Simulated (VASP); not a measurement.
Input of a VASP 6.6.1 run:

INCAR

```
PREC = Accurate
ENCUT = 600
EDIFF = 1E-6
ISMEAR = 0
SIGMA = 0.1
LREAL = F
LASPH = T
NELM = 60
ALGO = Normal
ISIF = 3
LWAVE = F
LCHARG = F
GGA = PE
IVDW = 12
IBRION = 2
NSW = 90
EDIFFG = -0.04
```

KPOINTS

```
Automatic mesh
0
Gamma
  6 6 4
```

Contents of POSCAR:

```
ScSF
1.0
    3.7365000000      0.0000000000      0.0000000000
   -1.8682500000      3.2359039200      0.0000000000
    0.0000000000      0.0000000000      4.3228452000
Sc S F
1 1 1
Direct
    0.6666666700      0.3333333300      0.8732958200
    0.3333333300      0.6666666700      0.5172676500
    0.0000000000      0.0000000000      0.0000000000
```

Potentials or basis: VASP PAW PBE potentials, release 64 (Sc_sv, S, F).

The run is started by

```bash
$ cat potpaw_PBE.64/Sc_sv/POTCAR potpaw_PBE.64/S/POTCAR potpaw_PBE.64/F/POTCAR > POTCAR
$ mpirun -np 1 vasp_std > vasp.out
```

What does it give for the relaxed volume?

14.21 Å³/atom.

What does it give for the dispersion energy per atom?

-0.302 eV.

Estimate the band gap on the k mesh.

1.08 eV.

Forces in eV/Å, atoms in the order of the input:
```
Sc   0.000  0.000  0.027
S    0.000  0.000 -0.032
F    0.000  0.000  0.005
```

Caveat: the volume moved by over 15 % at a fixed basis, so the end points are rough.

Timing: the PBE+D3(BJ) cell relaxation behind this (3 atoms in its input) took 5.2 min on one MPI rank of Intel Xeon 6975P-C (Granite Rapids). The host was shared, so the time is rough.
